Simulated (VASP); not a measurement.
# Ge (R-3) in VASP: a series of runs, part 3 of 3

VASP 6.6.1.

## 5. Single point, LDA

This run uses another cell than the first one, of 17.92 Å³/atom.

File INCAR:

```
SYSTEM = Ge
ALGO = Fast
EDIFF = 1E-6
ENCUT = 520
ISIF = 2
ISMEAR = 0
LASPH = .True.
LCHARG = .True.
LELF = .True.
LREAL = .False.
LVHAR = .True.
LWAVE = .False.
NBANDS = 66
NELM = 60
PREC = Accurate
SIGMA = 0.15
```

File KPOINTS:

```
k-points
0
Gamma
  9 9 9
  0 0 0
```

File POSCAR:

```
Ge
1.0
    4.9289000000      2.8457017418      1.7037333333
   -4.9289000000      2.8457017418      1.7037333333
    0.0000000000     -5.6914034836      1.7037333333
Ge
8
Direct
    0.7160372198      0.7160372198      0.7160372198
    0.2839627802      0.2839627802      0.2839627802
    0.0289443365      0.7253625346      0.5322921793
    0.5322921793      0.0289443365      0.7253625346
    0.7253625346      0.5322921793      0.0289443365
    0.9710556635      0.2746374654      0.4677078207
    0.4677078207      0.9710556635      0.2746374654
    0.2746374654      0.4677078207      0.9710556635
```

Potentials or basis: VASP PAW LDA potentials, release 64 (Ge_d).

On the command line:

```
> cat potpaw_LDA.64/Ge_d/POTCAR > POTCAR
> mpirun -np 1 vasp_std > vasp.out
```

OUTCAR:

```text
SYSTEM = Ge
   EDIFF = 1E-6
   ENCUT = 520
   ISIF = 2
   ISMEAR = 0
   LASPH = .True.
   LREAL = .False.
   NELM = 60
   PREC = Accurate

 ion  position               nearest neighbor table
   1  0.716  0.716  0.716-   2 2.21   5 2.48   3 2.48   4 2.48   2 2.90
   2  0.284  0.284  0.284-   1 2.21   8 2.48   6 2.48   7 2.48   1 2.90
   3  0.029  0.725  0.532-   5 2.30   4 2.30   6 2.42   1 2.48
   4  0.532  0.029  0.725-   3 2.30   5 2.30   7 2.42   1 2.48
   5  0.725  0.532  0.029-   3 2.30   4 2.30   8 2.42   1 2.48
   6  0.971  0.275  0.468-   8 2.30   7 2.30   3 2.42   2 2.48
   7  0.468  0.971  0.275-   6 2.30   8 2.30   4 2.42   2 2.48
   8  0.275  0.468  0.971-   6 2.30   7 2.30   5 2.42   2 2.48

  LATTYP: Found a trigonal (rhomboedric) cell.
 ALAT       =     5.9409410773
 COS(alpha) =    -0.3766372592

  Lattice vectors:

 A1 = (   4.9289000000,   2.8457017418,   1.7037333333)
 A2 = (  -4.9289000000,   2.8457017418,   1.7037333333)
 A3 = (   0.0000000000,  -5.6914034836,   1.7037333333)

Analysis of symmetry for initial positions (statically):
=====================================================================
 Subroutine PRICEL returns:
 Original cell was already a primitive cell.

 Routine SETGRP: Setting up the symmetry group for a
 trigonal (rhombohedral) supercell.

 Subroutine GETGRP returns: Found  6 space group operations
 (whereof  6 operations were pure point group operations)
 out of a pool of 12 trial point group operations.

The static configuration has the point symmetry S_6 .

Analysis of symmetry for dynamics (positions and initial velocities):
=====================================================================
 Subroutine PRICEL returns:
 Original cell was already a primitive cell.

 Routine SETGRP: Setting up the symmetry group for a
 trigonal (rhombohedral) supercell.

 Subroutine GETGRP returns: Found  6 space group operations
 (whereof  6 operations were pure point group operations)
 out of a pool of 12 trial point group operations.

The dynamic configuration has the point symmetry S_6 .

 Subroutine INISYM returns: Found  6 space group operations
 (whereof  6 operations are pure point group operations),
 and found     1 'primitive' translations

----------------------------------------------------------------------------------------

                                     Primitive cell

  volume of cell :     143.3812

  direct lattice vectors                    reciprocal lattice vectors
     4.928900000  2.845701742  1.703733333     0.101442513  0.058567862  0.195648771
    -4.928900000  2.845701742  1.703733333    -0.101442513  0.058567862  0.195648771
     0.000000000 -5.691403484  1.703733333     0.000000000 -0.117135724  0.195648771

  length of vectors
     5.940941077  5.940941077  5.940941077     0.228033374  0.228033374  0.228033374

  position of ions in fractional coordinates (direct lattice)
     0.716037220  0.716037220  0.716037220
     0.283962780  0.283962780  0.283962780
     0.028944336  0.725362535  0.532292179
     0.532292179  0.028944336  0.725362535
     0.725362535  0.532292179  0.028944336
     0.971055664  0.274637465  0.467707821
     0.467707821  0.971055664  0.274637465
     0.274637465  0.467707821  0.971055664

[... 44 lines left out ...]
  0.111111  0.111111  0.000000      6.000000
[... 16 lines left out ...]
  0.444444  0.222222  0.000000      6.000000
 -0.444444 -0.000000 -0.222222      6.000000
 [... further k-points ...]
   k-points           NKPTS =    125   k-points in BZ     NKDIM =    125   number of bands    NBANDS=     66
   number of dos      NEDOS =    301   number of ions     NIONS =      8
   total plane-waves  NPLWV = 110592
   dimension x,y,z NGX =    48 NGY =   48 NGZ =   48
   dimension x,y,z NGXF=    96 NGYF=   96 NGZF=   96
   ions per type =               8
   NGX,Y,Z   is equivalent  to a cutoff of  13.43, 13.43, 13.43 a.u.
   NGXF,Y,Z  is equivalent  to a cutoff of  26.86, 26.86, 26.86 a.u.
 SYSTEM =  Ge
   PREC   = accura    normal or accurate (medium, high low for compatibility)
   ISTART =      0    job   : 0-new  1-cont  2-samecut
   ICHARG =      2    charge: 1-file 2-atom 10-const
   ISPIN  =      1    spin polarized calculation?
   LNONCOLLINEAR =      F non collinear calculations
   LSORBIT =      F    spin-orbit coupling
   LASPH  =      T    aspherical Exc in radial PAW
   ENCUT  =  520.0 eV  38.22 Ry    6.18 a.u.  11.05 11.05 11.05*2*pi/ulx,y,z
   NELM   =     60;   NELMIN=  2; NELMDL= -5     # of ELM steps
   EDIFF  = 0.1E-05   stopping-criterion for ELM
   LREAL  =      F    real-space projection
   EDIFFG = 0.1E-04   stopping-criterion for IOM
   NSW    =      0    number of steps for IOM
   IBRION =     -1    ionic relax: 0-MD 1-quasi-New 2-CG
   NFREE  =      0    steps in history (QN), initial steepest desc. (CG)
   ISIF   =      2    stress and relaxation
   ISYM   =      2    0-nonsym 1-usesym 2-fastsym
   POTIM  = 0.5000    time-step for ionic-motion
   TEBEG  =    0.0;   TEEND  =   0.0 temperature during run
   PSTRESS=    0.0 pullay stress
   NELECT =     112.0000    total number of electrons
   NUPDOWN=      -1.0000    fix difference up-down
   EMIN   =  10.00;   EMAX   =-10.00  energy-range for DOS
   EFERMI =   0.00;   METHOD = LEGACY
   ISMEAR =     0;   SIGMA  =   0.15  broadening in eV -4-tet -1-fermi 0-gaus
   EFERMI_NEDOS =   21; number of points for ismear=-14 and -15
   IALGO  =     68    algorithm
   IMIX   =      4    mixing-type and parameters
     AMIX     =   0.40;   BMIX     =  1.00
     AMIX_MAG =   1.60;   BMIX_MAG =  1.00
  volume/ion in A,a.u.               =      17.92       120.95
  Fermi-wavevector in a.u.,A,eV,Ry     =   1.507706  2.849152 30.928469  2.273178
  Thomas-Fermi vector in A             =   2.618257
   LORBIT       =      0    0 simple, 1 ext, 2 COOP (PROOUT), +10 PAW based schemes
   GGA     = CA    functional components
   LHFCALC =     F    Hartree Fock is set to
   AEXX    =    0.0000 exact exchange contribution
   IVDW    =     0    specifies the selected vdW correction
   LEPSILON=     F    determine dielectric tensor
   LRPA    =     F    only Hartree local field effects (RPA)
 non-spin polarized calculation
 RMM-DIIS sequential band-by-band and
 Gauss-broadening in eV      SIGMA  =   0.15
  energy-cutoff  :      520.00
  volume of cell :      143.38
 maximum number of plane-waves:      3883
 NGX is ok and might be reduce to    48

 number of electron     112.0000007 magnetization

 Free energy of the ion-electron system (eV)
  ---------------------------------------------------
  ext. energy  EPLUGINS =         0.00000000
  ---------------------------------------------------
  free energy    TOTEN  =       -38.99226864 eV

  energy without entropy =      -38.96966013  energy(sigma->0) =      -38.98096439

 E-fermi :   6.8132     XC(G=0): -11.6130

 val. band max:        6.8060701102   @ k =   0.3333   0.2222   0.0000
 cond. band min:       6.8198377390   @ k =  -0.4444   0.4444   0.4444
 fundamental gap:      0.0137676288
 Fermi energy:         6.8131650680

 k-point     1 :       0.0000    0.0000    0.0000
  band No.  band energies     occupation
      1     -18.2767      2.00000
      2     -18.1440      2.00000
      3     -18.1440      2.00000
      4     -18.1160      2.00000
      5     -18.1160      2.00000
      6     -18.0736      2.00000
[... 1645 lines left out ...]
     65      12.3382      0.00000
     66      12.9537      0.00000

 [... further k-points ...]

------------------------ aborting loop because EDIFF is reached ----------------------------------------

  FORCE on cell =-STRESS in cart. coord.  units (eV):
  Direction    XX          YY          ZZ          XY          YZ          ZX
  --------------------------------------------------------------------------------------
  -------------------------------------------------------------------------------------
  Total        4.8160847      4.8160847     27.1659565      0.0000000      0.0000000      0.0000000
  in kB       53.8161269     53.8161269    303.5591489      0.0000002      0.0000000      0.0000000
  external PRESSURE =     137.0638009 kB  Pullay stress =       0.0000000 kB

 VOLUME and BASIS-vectors are now :
 -----------------------------------------------------------------------------
  energy-cutoff  :      520.00
  volume of cell :      143.38
      direct lattice vectors                 reciprocal lattice vectors
     4.928900000  2.845701742  1.703733333     0.101442513  0.058567862  0.195648771
    -4.928900000  2.845701742  1.703733333    -0.101442513  0.058567862  0.195648771
     0.000000000 -5.691403484  1.703733333     0.000000000 -0.117135724  0.195648771

 POSITION                                       TOTAL-FORCE (eV/Angst)
 -----------------------------------------------------------------------------------
      0.00000      0.00000      3.65981         0.000000     -0.000000      2.916728
      0.00000      0.00000      1.45139         0.000000     -0.000000     -2.916728
     -3.43258     -0.88296      2.19202        -0.256695     -1.239356      0.176786
      2.48095     -2.53122      2.19202         1.201661      0.397373      0.176786
      0.95162      3.41418      2.19202        -0.944966      0.841982      0.176786
      3.43258      0.88296      2.91918         0.256695      1.239356     -0.176786
     -2.48095      2.53122      2.91918        -1.201661     -0.397373     -0.176786
     -0.95162     -3.41418      2.91918         0.944966     -0.841982     -0.176786
 -----------------------------------------------------------------------------------
    total drift:                               -0.000000      0.000000      0.000000

  FREE ENERGIE OF THE ION-ELECTRON SYSTEM (eV)
  ---------------------------------------------------
  free  energy   TOTEN  =       -38.9922686434 eV

  energy  without entropy=      -38.9696601294  energy(sigma->0) =      -38.98096439
```

It took 45 min on 1 thread of Oxide Virtual Turin-like, shared host; peak memory 0.74 GiB.

What came out:

- Free energy: -38.9923 eV
- Pressure: 13.7 GPa
- Largest force: 2.917 eV/Å
- Band gap on the k mesh: zero (bands 56 and 57 overlap by 0.42 eV)

Forces on the atoms (eV/Å):
```
Ge   0.000  0.000  2.917
Ge   0.000  0.000 -2.917
Ge  -0.257 -1.239  0.177
Ge   1.202  0.397  0.177
Ge  -0.945  0.842  0.177
Ge   0.257  1.239 -0.177
Ge  -1.202 -0.397 -0.177
Ge   0.945 -0.842 -0.177
```

Stress tensor (GPa, compression positive):
```
 5.38  0.00  0.00
 0.00  5.38  0.00
 0.00  0.00 30.36
```

Levels at points of the mesh, in eV from the Fermi level:
```
           k point  band 54  band 55  band 56  band 57  band 58  band 59
(0.00, 0.00, 0.00)    -1.02    -1.02    -0.76     2.04     2.31     2.31
```

Caveat: the stress differs along the axes, from 5 to 30 GPa; semilocal functionals underestimate gaps, and a narrow one can read as zero; forces of over 1 eV/Å act on the atoms, so gaps and moduli don't describe the material at rest.

## 6. The runs side by side

| cell | further INCAR settings | gap on the mesh (eV) | pressure (GPa) | largest force (eV/Å) |
| --- | --- | --- | --- | --- |
| a = 6.217 Å, angles 109.4°, 8 atoms | ALGO = Fast; EDIFF = 1e-07; NBANDS = 66 | none | -7.9 | 0.46 |
| a = 6.286 Å, angles 109.2°, 8 atoms | ALGO = Fast; EDIFF = 1e-06; NBANDS = 66 | none | -9.1 | 0.55 |
| a = 6.008 Å, angles 111.9°, 8 atoms | ALGO = Fast; EDIFF = 1e-06; NBANDS = 66 | none | 7.3 | 2.07 |
| a = 5.941 Å, angles 112.1°, 8 atoms | ALGO = Fast; EDIFF = 1e-06; NBANDS = 66 | none | 13.7 | 2.92 |

Alike in all rows: task single point; level LDA; potentials or basis VASP PAW LDA potentials, release 64 (Ge_d); no spin polarisation; k mesh 9 × 9 × 9; cutoff (eV) 520; smearing gaussian 0.15 eV.

Caveats: semilocal functionals underestimate gaps, and a narrow one can read as zero; the cell stands under tension (at least some runs); forces of over 1 eV/Å act on the atoms, so gaps and moduli don't describe the material at rest (at least some runs); the stress differs along the axes, from 1 to 21 GPa (at least some runs); the stress differs along the axes, from 5 to 30 GPa (at least some runs).

Absolute energies hang on the potentials; compare differences alone.

The gap in the log of VASP goes by the Fermi energy; the results here count the filled bands.